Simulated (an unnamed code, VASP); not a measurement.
# Two plane-wave programs on CoPdO2

The input INCAR:

```
SYSTEM = CoPdO2
PREC     = Accurate       ! precision mode
ENCUT    = 520            ! plane-wave cutoff, eV
EDIFF    = 1E-7           ! SCF threshold, eV
ISMEAR   = -1             ! smearing method
SIGMA    = 0.0187         ! smearing width, eV
LREAL    = .FALSE.        ! projectors in reciprocal space
LASPH    = .TRUE.         ! aspherical terms in the spheres
NELM     = 150            ! most SCF steps
ALGO     = Normal         ! electronic algorithm
ISIF     = 2              ! what is computed and relaxed
LWAVE    = .FALSE.        ! write WAVECAR
LCHARG   = .TRUE.         ! write CHGCAR
ISPIN    = 2              ! spin polarisation
MAGMOM   = 0 0 0 0 0 0 0 0 ! initial moments
LORBIT   = 11             ! projections on sites
LMAXMIX  = 4              ! l up to which the mixer works
LDAU     = .TRUE.         ! DFT+U
LDAUTYPE = 2            
LDAUL    = -1 2 -1        ! shell
LDAUU    = 0 4.91 0       ! U, eV
LDAUJ    = 0 0 0        
LDAUPRINT= 1            
GGA      = PE             ! functional
LELF     = .TRUE.         ! ELF
LVHAR    = .TRUE.       
NBANDS   = 45             ! bands
```

The input KPOINTS:

```
Automatic mesh
0
G
  7 4 7
  0 0 0
```

POSCAR

```
CoPdO2
1.0
    1.4231519100      0.8216563800      5.9627313800
   -2.8463038200      1.6433127600     11.9254627600
    0.0000000000     -1.6433127600      5.9627313800
Pd Co O
2 2 4
Direct
    0.0000000000      0.0000000000      0.0000000000
    0.0000000000      0.5000000000      0.0000000000
    0.5000000000      0.2500000000      0.5000000000
    0.5000000000      0.7500000000      0.5000000000
    0.1121500000      0.0560750000      0.1121500000
    0.1121500000      0.5560750000      0.1121500000
    0.8878500000      0.4439250000      0.8878500000
    0.8878500000      0.9439250000      0.8878500000
```

Input for the unnamed code:

```yaml
crystal:
  lattice:
    - [1.42315191, 0.82165638, 5.96273138]
    - [-2.84630382, 1.64331276, 11.92546276]
    - [0.0, -1.64331276, 5.96273138]
  atoms:
    - { symbol: Pd, position: [0.0, 0.0, 0.0] }
    - { symbol: Pd, position: [0.0, 0.5, 0.0] }
    - { symbol: Co, position: [0.5, 0.25, 0.5] }
    - { symbol: Co, position: [0.5, 0.75, 0.5] }
    - { symbol: O, position: [0.11215, 0.056075, 0.11215] }
    - { symbol: O, position: [0.11215, 0.556075, 0.11215] }
    - { symbol: O, position: [0.88785, 0.443925, 0.88785] }
    - { symbol: O, position: [0.88785, 0.943925, 0.88785] }
kpoints:
  mp_grid: { grid: [7, 4, 7], shift: [0, 0, 0] }
  band_path:
    path:
      - [0.0, 0.0, 0.0]
      - [0.5, 1.0, 0.5]
      - [0.82067426, 0.35865117, 0.50000015]
      - [0.49999992, -0.35865148, 0.17932582]
      - [0.49999992, -1.5e-07, 1.5e-07]
      - [0.0, 0.0, 0.0]
      - [0.33966275, -0.67932582, 1.6e-07]
      - [0.66033709, -1.5e-07, 0.33966298]
      - [0.49999996, -8.0e-08, 0.50000008]
      - [0.0, 0.0, 0.0]
    npoints: 6
magnetization:
  spin_polarized: true
scf:
  occupations: { method: fermi_dirac, width: 0.0187 }
  lower_state_search: "off"
  max_iter: 200
hamiltonian:
  pseudopotentials: { kind: paw }
  xc: pbe
  hubbard:
    projectors: all-electron-ortho-atomic
    sites: [{ species: Co, l: d, u_eff: 4.91 }]
basis:
  ecutwfc: 420
  fft_grid_basis: typed
output:
  forces: true
  stress: true
  eigenvalues: true
  bader: true
  populations: true
  elf: true
  write_potential: true
  volumetric_format: npy
  dos:
    e_range: [-12, 8]
    de: 0.05
    projected: { site_lists: { Co: [Co], O: [O], Pd: [Pd] } }
checkpoint:
  read: saved_state
```

Alike in both runs: task single point; functional PBE; k mesh 7 × 4 × 7; occupations fermi-dirac, width 0.0187 eV; collinear spin; Hubbard terms Co d U = 4.91 eV.

|  | VASP | unnamed code |
| --- | --- | --- |
| version | VASP 6.6.1 | unnamed code |
| potentials or method | VASP PAW PBE potentials, release 64 (Pd, Co, O), cutoff 520 eV | PAW plane waves |
| valence electrons in the cell | 62 | 94 |

VASP gave:

| Item | Value |
| --- | --- |
| pressure (GPa) | 0.8 |
| traceless stress, the component that is largest in VASP (GPa) | -1.12 |
| rms of the force components (eV/Å) | 0.011 |

Q: What did the unnamed code give for the same quantities?

A: Pressure (GPa): 2.6; traceless stress, the component that is largest in VASP (GPa): -1.94; rms of the force components (eV/Å): 0.058.

The programs project onto different local orbitals, so the same U acts differently, and such runs can settle in different states. Atom by atom the forces differ by 0.048 eV/Å (rms over components). VASP's potentials hold 62 valence electrons a cell and the unnamed code's 94, so a difference there can come from the potentials and not from the codes. The unnamed code's warnings: filled band counts differ across k points, no starting moments, structure snapped to symmetry.

The k mesh is coarse, so the values compare programs but aren't converged.
